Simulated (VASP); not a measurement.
# CdS in VASP: further runs

The runs below take CdS through single point, with PBE.

All numbers are computed with VASP 6.6.1; they aren't measurements. Logs are shortened: lines on timing, memory, paths and dates and some standing lists are left out, and cuts for length are marked.

## 1. The cell of the first run

The structure is orthorhombic, space group Fdd2 (No. 43). Conventional cell: a = 3.690 Å, b = 7.376 Å, c = 11.515 Å, α = 90.00°, β = 90.00°, γ = 90.00°. Cd (site symmetry 2) has 4 S at 2.35 to 2.50 Å within 3.1 Å. Within 3.1 Å of S (site symmetry 2) lie 4 Cd at 2.35 to 2.50 Å.

The cell was generated, and may not be a known phase.

## 2. Single point, PBE

Contents of INCAR:

```
SYSTEM = CdS
ALGO     = Normal         ! electronic algorithm
EDIFF    = 1E-6           ! SCF threshold, eV
ENCUT    = 520            ! plane-wave cutoff, eV
GGA      = PE             ! functional
ISIF     = 2              ! what is computed and relaxed
ISMEAR   = 0              ! smearing method
LASPH    = .True.         ! aspherical terms in the spheres
LCHARG   = .False.        ! write CHGCAR
LREAL    = .False.        ! projectors in reciprocal space
LWAVE    = .False.        ! write WAVECAR
NBANDS   = 26             ! bands
NELM     = 100            ! most SCF steps
PREC     = Accurate       ! precision mode
SIGMA    = 0.1            ! smearing width, eV
```

Contents of KPOINTS:

```
k-points
0
Gamma
  6 6 6
  0 0 0
```

Contents of POSCAR:

```
CdS
1.0
    0.0000000000      3.6878754500      5.7573193800
    1.8450732800      0.0000000000      5.7573193800
    1.8450732800      3.6878754500      0.0000000000
Cd S
2 2
Direct
    0.9367689500      0.9367689500      0.5632310500
    0.6867689500      0.6867689500      0.3132310500
    0.3132310500      0.3132310500      0.6867689500
    0.5632310500      0.5632310500      0.9367689500
```

Potentials or basis: VASP PAW PBE potentials, release 64 (Cd, S).

The run is started by

```
$ cat potpaw_PBE.64/Cd/POTCAR potpaw_PBE.64/S/POTCAR > POTCAR
$ mpirun -np 1 vasp_std > vasp.out
```

OUTCAR:

```text
SYSTEM = CdS
   EDIFF = 1E-6
   ENCUT = 520
   GGA = PE
   ISIF = 2
   ISMEAR = 0
   LASPH = .True.
   LREAL = .False.
   NELM = 100
   PREC = Accurate

 ion  position               nearest neighbor table
   1  0.937  0.937  0.563-   4 2.35   4 2.35   3 2.50   3 2.50   2 3.54   2 3.54   2 3.54   2 3.54

   2  0.687  0.687  0.313-   3 2.35   3 2.35   4 2.50   4 2.50   1 3.54   1 3.54   1 3.54   1 3.54

   3  0.313  0.313  0.687-   2 2.35   2 2.35   1 2.50   1 2.50
   4  0.563  0.563  0.937-   1 2.35   1 2.35   2 2.50   2 2.50

  LATTYP: Found a face centered orthorhombic cell.
 ALAT       =     3.6901465600
 B/A-ratio  =     1.9987690950
 C/A-ratio  =     3.1203743734

  Lattice vectors:

 A1 = (   0.0000000000,   3.6878754500,   5.7573193800)
 A2 = (   1.8450732800,   0.0000000000,   5.7573193800)
 A3 = (   1.8450732800,   3.6878754500,   0.0000000000)

Analysis of symmetry for initial positions (statically):
=====================================================================
 Subroutine PRICEL returns:
 Original cell was already a primitive cell.

 Routine SETGRP: Setting up the symmetry group for a
 face centered orthorhombic supercell.

 Subroutine GETGRP returns: Found  4 space group operations
 (whereof  2 operations were pure point group operations)
 out of a pool of  8 trial point group operations.

The static configuration has the point symmetry C_2 .
 The point group associated with its full space group is C_2v.

Analysis of symmetry for dynamics (positions and initial velocities):
=====================================================================
 Subroutine PRICEL returns:
 Original cell was already a primitive cell.

 Routine SETGRP: Setting up the symmetry group for a
 face centered orthorhombic supercell.

 Subroutine GETGRP returns: Found  4 space group operations
 (whereof  2 operations were pure point group operations)
 out of a pool of  8 trial point group operations.

The dynamic configuration has the point symmetry C_2 .
 The point group associated with its full space group is C_2v.

 Subroutine INISYM returns: Found  4 space group operations
 (whereof  2 operations are pure point group operations),
 and found     1 'primitive' translations

----------------------------------------------------------------------------------------

                                     Primitive cell

  volume of cell :      78.3502

  direct lattice vectors                    reciprocal lattice vectors
[... 86 lines left out ...]
   LNONCOLLINEAR =      F non collinear calculations
   LSORBIT =      F    spin-orbit coupling
   LASPH  =      T    aspherical Exc in radial PAW
   ENCUT  =  520.0 eV  38.22 Ry    6.18 a.u.  12.71 11.24  7.67*2*pi/ulx,y,z
   NELM   =    100;   NELMIN=  2; NELMDL= -5     # of ELM steps
   EDIFF  = 0.1E-05   stopping-criterion for ELM
   LREAL  =      F    real-space projection
   EDIFFG = 0.1E-04   stopping-criterion for IOM
   NSW    =      0    number of steps for IOM
   IBRION =     -1    ionic relax: 0-MD 1-quasi-New 2-CG
   NFREE  =      0    steps in history (QN), initial steepest desc. (CG)
   ISIF   =      2    stress and relaxation
   ISYM   =      2    0-nonsym 1-usesym 2-fastsym
   POTIM  = 0.5000    time-step for ionic-motion
   TEBEG  =    0.0;   TEEND  =   0.0 temperature during run
   PSTRESS=    0.0 pullay stress
   NELECT =      36.0000    total number of electrons
   NUPDOWN=      -1.0000    fix difference up-down
   EMIN   =  10.00;   EMAX   =-10.00  energy-range for DOS
   EFERMI =   0.00;   METHOD = LEGACY
   ISMEAR =     0;   SIGMA  =   0.10  broadening in eV -4-tet -1-fermi 0-gaus
   EFERMI_NEDOS =   21; number of points for ismear=-14 and -15
   IALGO  =     38    algorithm
   IMIX   =      4    mixing-type and parameters
     AMIX     =   0.40;   BMIX     =  1.00
     AMIX_MAG =   1.60;   BMIX_MAG =  1.00
  volume/ion in A,a.u.               =      19.59       132.18
  Fermi-wavevector in a.u.,A,eV,Ry     =   1.263268  2.387231 21.712814  1.595847
  Thomas-Fermi vector in A             =   2.396634
   LORBIT       =      0    0 simple, 1 ext, 2 COOP (PROOUT), +10 PAW based schemes
   GGA     = PE    functional components
   LHFCALC =     F    Hartree Fock is set to
   AEXX    =    0.0000 exact exchange contribution
   IVDW    =     0    specifies the selected vdW correction
   LEPSILON=     F    determine dielectric tensor
   LRPA    =     F    only Hartree local field effects (RPA)
 non-spin polarized calculation
 Gauss-broadening in eV      SIGMA  =   0.10
  energy-cutoff  :      520.00
  volume of cell :       78.35
 maximum number of plane-waves:      2135
 NGX is ok and might be reduce to    54

 number of electron      36.0000002 magnetization

 Free energy of the ion-electron system (eV)
  ---------------------------------------------------
  ext. energy  EPLUGINS =         0.00000000
  ---------------------------------------------------
  free energy    TOTEN  =       -10.76087192 eV

  energy without entropy =      -10.76087192  energy(sigma->0) =      -10.76087192

 E-fermi :   3.9521     XC(G=0): -10.4650

 val. band max:        3.4996000549   @ k =   0.0000   0.0000   0.0000
 cond. band min:       4.8064156653   @ k =   0.0000   0.0000   0.0000
 fundamental gap:      1.3068156103
 Fermi energy:         3.9521429980

 k-point     1 :       0.0000    0.0000    0.0000
  band No.  band energies     occupation
      1     -10.2355      2.00000
      2      -9.0253      2.00000
      3      -5.2178      2.00000
      4      -5.0072      2.00000
      5      -4.9179      2.00000
      6      -4.9123      2.00000
[... 685 lines left out ...]
     25      12.7776      0.00000
     26      12.7800      0.00000

 [... further k-points ...]
[... 5 lines left out ...]
  --------------------------------------------------------------------------------------
  -------------------------------------------------------------------------------------
  Total       12.9739739      4.7380734     11.4656315      0.0000000      0.0000000      0.0000000
  in kB      265.3037686     96.8884882    234.4597952      0.0000000      0.0000000      0.0000000
  external PRESSURE =     198.8840173 kB  Pullay stress =       0.0000000 kB

 VOLUME and BASIS-vectors are now :
 -----------------------------------------------------------------------------
  energy-cutoff  :      520.00
  volume of cell :       78.35
      direct lattice vectors                 reciprocal lattice vectors
     0.000000000  3.687875450  5.757319380    -0.270991947  0.135579416  0.086845972
     1.845073280  0.000000000  5.757319380     0.270991947 -0.135579416  0.086845972
     1.845073280  3.687875450  0.000000000     0.270991947  0.135579416 -0.086845972

 POSITION                                       TOTAL-FORCE (eV/Angst)
 -----------------------------------------------------------------------------------
      2.76761      5.53181     10.78656         0.000000      0.000000     -1.426654
      1.84507      3.68788      7.90790        -0.000000      0.000000     -1.426654
      1.84507      3.68788      3.60674        -0.000000     -0.000000      1.426654
      2.76761      5.53181      6.48540         0.000000      0.000000      1.426654
 -----------------------------------------------------------------------------------
    total drift:                               -0.000003     -0.000007      0.000155

  FREE ENERGIE OF THE ION-ELECTRON SYSTEM (eV)
  ---------------------------------------------------
  free  energy   TOTEN  =       -10.7608719221 eV

  energy  without entropy=      -10.7608719221  energy(sigma->0) =      -10.76087192
```

It took 1.8 min on 1 thread of Intel Xeon 6975P-C (Granite Rapids), shared host; peak memory 0.3 GiB.

Results:

```
Free energy            : -10.7609 eV
Pressure               : 19.9 GPa
Largest force          : 1.427 eV/Å
Band gap on the k mesh : 1.31 eV
```

Forces in eV/Å, atoms in the order of the input:
```
Cd   0.000  0.000 -1.427
Cd   0.000  0.000 -1.427
S    0.000  0.000  1.427
S    0.000  0.000  1.427
```

Caveat: the stress differs along the axes, from 10 to 27 GPa; forces of over 1 eV/Å act on the atoms, so gaps and moduli don't describe the material at rest.

## 3. Single point, PBE

This run uses another cell than the first one, of 23.52 Å³/atom.

Contents of INCAR:

```
PREC = Accurate ; ENCUT = 520
EDIFF = 1E-6 ; ISMEAR = 0
SIGMA = 0.1 ; LREAL = F
LASPH = T ; NELM = 80
ALGO = Normal ; ISIF = 2
LWAVE = F ; LCHARG = F
GGA = PE ; NBANDS = 26
```

Contents of KPOINTS:

```
Automatic mesh
0
Gamma
  6 6 6
```

Contents of POSCAR:

```
CdS
1.0
    0.0000000000      3.7772801864      6.4037969361
    1.9450149862      0.0000000000      6.4037969361
    1.9450149862      3.7772801864      0.0000000000
Cd S
2 2
Direct
    0.9324562262      0.9324562262      0.5675437738
    0.6824562262      0.6824562262      0.3175437738
    0.3175437738      0.3175437738      0.6824562262
    0.5675437738      0.5675437738      0.9324562262
```

Potentials or basis: VASP PAW PBE potentials, release 64 (Cd, S).

The run is started by

```
$ cat potpaw_PBE.64/Cd/POTCAR potpaw_PBE.64/S/POTCAR > POTCAR
$ mpirun -np 1 vasp_std > vasp.out
```

OUTCAR:

```text
PREC = Accurate
   ENCUT = 520
   EDIFF = 1E-6
   ISMEAR = 0
   LREAL = F
   LASPH = T
   NELM = 80
   ISIF = 2
   GGA = PE

 ion  position               nearest neighbor table
   1  0.932  0.932  0.568-   3 2.58   3 2.58   4 2.60   4 2.60
   2  0.682  0.682  0.318-   4 2.58   4 2.58   3 2.60   3 2.60
   3  0.318  0.318  0.682-   1 2.58   1 2.58   2 2.60   2 2.60
   4  0.568  0.568  0.932-   2 2.58   2 2.58   1 2.60   1 2.60

  LATTYP: Found a face centered orthorhombic cell.
 ALAT       =     3.8900299724
[... 889 lines left out ...]
     25      10.5028      0.00000
     26      10.8236      0.00000

 [... further k-points ...]
[... 5 lines left out ...]
  --------------------------------------------------------------------------------------
  -------------------------------------------------------------------------------------
  Total        0.1071791      0.1740653      0.2055523      0.0000000      0.0000000      0.0000000
  in kB        1.8249500      2.9638288      3.4999619      0.0000000      0.0000000      0.0000000
  external PRESSURE =       2.7629136 kB  Pullay stress =       0.0000000 kB

 VOLUME and BASIS-vectors are now :
 -----------------------------------------------------------------------------
  energy-cutoff  :      520.00
  volume of cell :       94.10
      direct lattice vectors                 reciprocal lattice vectors
     0.000000000  3.777280186  6.403796936    -0.257067428  0.132370376  0.078078678
     1.945014986  0.000000000  6.403796936     0.257067428 -0.132370376  0.078078678
     1.945014986  3.777280186  0.000000000     0.257067428  0.132370376 -0.078078678

 POSITION                                       TOTAL-FORCE (eV/Angst)
 -----------------------------------------------------------------------------------
      2.91752      5.66592     11.94252         0.000000      0.000000      0.002207
      1.94501      3.77728      8.74062         0.000000      0.000000      0.002207
      1.94501      3.77728      4.06697         0.000000      0.000000     -0.002207
      2.91752      5.66592      7.26887         0.000000      0.000000     -0.002207
 -----------------------------------------------------------------------------------
    total drift:                               -0.000017     -0.000022      0.000548

  FREE ENERGIE OF THE ION-ELECTRON SYSTEM (eV)
  ---------------------------------------------------
  free  energy   TOTEN  =       -11.8201095245 eV

  energy  without entropy=      -11.8201095240  energy(sigma->0) =      -11.82010952
```

stdout:

```text
POSCAR found type information on POSCAR CdS
 POSCAR found :  2 types and       4 ions
 scaLAPACK will be used
 LDA part: xc-table for (Slater+PW92), standard interpolation
 POSCAR, INCAR and KPOINTS ok, starting setup
 FFT: planning ... GRIDC
 FFT: planning ... GRID_SOFT
 FFT: planning ... GRID
 WAVECAR not read
 entering main loop
```

It took 1.8 min on 1 thread of Intel Xeon 6975P-C (Granite Rapids), shared host; peak memory 0.33 GiB.

What came out:

| Property | Result |
| --- | --- |
| Free energy | -11.8201 eV |
| Pressure | 0.3 GPa |
| Band gap on the k mesh | 0.74 eV |

Forces in eV/Å, atoms in the order of the input:
```
Cd   0.000  0.000  0.002
Cd   0.000  0.000  0.002
S    0.000  0.000 -0.002
S    0.000  0.000 -0.002
```

Stress tensor (GPa, compression positive):
```
0.18 0.00 0.00
0.00 0.30 0.00
0.00 0.00 0.35
```

Levels at points of the mesh, in eV from the valence-band top:
```
           k point  band 15  band 16  band 17  band 18  band 19  band 20  band 21  band 22
(0.00, 0.00, 0.00)    -0.50    -0.21    -0.20     0.00     0.74     3.65     5.93     6.95
(0.50, 0.00, 0.00)    -2.14    -1.66    -1.04    -0.70     2.68     3.23     4.34     6.45
(0.50, 0.50, 0.00)    -0.98    -0.98    -0.21    -0.21     3.03     3.03     6.32     6.32
(0.50, 0.00, 0.50)    -2.36    -2.36    -0.64    -0.64     3.71     3.71     5.58     5.58
(0.00, 0.50, 0.50)    -1.01    -1.01    -0.65    -0.65     2.60     2.60     6.03     6.03
```

Caveat: semilocal functionals underestimate gaps, and a narrow one can read as zero.

(Part 1 of 2 ends here.)
